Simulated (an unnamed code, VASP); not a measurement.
## Au in VASP and in the unnamed code

```xyz
1
Lattice="-0.4433 1.8496 1.8496 1.8496 -0.4433 1.8496 1.8496 1.8496 -0.4433" Properties=species:S:1:pos:R:3 pbc="T T T"
Au    0.0000    0.0000    0.0000
```

Alike in both runs: task single point; functional r2SCAN; k mesh 22 × 22 × 22; occupations gaussian, width 0.15 eV; no spin polarisation.

|  | VASP | unnamed code |
| --- | --- | --- |
| version | VASP 6.6.1 | unnamed code |
| potentials or method | VASP PAW PBE potentials, release 64 (Au) | scalar-relativistic, plane waves, PAW |
| plane-wave cutoff (eV) | 520 | 500 |
| valence electrons in the cell | 11 | 19 |

VASP gave:

| Quantity | Value |
| --- | --- |
| gap on the k mesh at the Fermi level (eV) | none |
| pressure (GPa) | 18.3 |
| traceless stress, the component that is largest in VASP (GPa) | 4.48 |

**Question.** What did the unnamed code give for the same quantities?

**Answer.** gap on the k mesh at the Fermi level (eV): none; pressure (GPa): 17.8; traceless stress, the component that is largest in VASP (GPa): 4.39.

VASP's potentials were made for PBE, not for r2SCAN. A gap of «none» marks a metal or a gap that the smearing closes. VASP's potentials hold 11 valence electrons a cell and the unnamed code's 19, so a difference there can come from the potentials and not from the codes.

Spin-orbit coupling is off throughout.

Cost of the runs:

|  | VASP | unnamed code |
| --- | --- | --- |
| wall time | not given | 29 s |
| run on | 1 core | 1 thread |
| processor | Intel Xeon 8259CL | Intel Xeon Platinum 8488C (Sapphire Rapids) |
| launch command | `mpirun -np 1 vasp_std > vasp.out` | `dft run input.yaml --threads 1 --pin off --max-ram 2560MiB --backend cpu --events-out ev --progress --plain --runs-dir out` |

Each run was timed once on a host shared with other jobs, which can slow it. A time includes anything else that the run computed. The unnamed code was a development build.
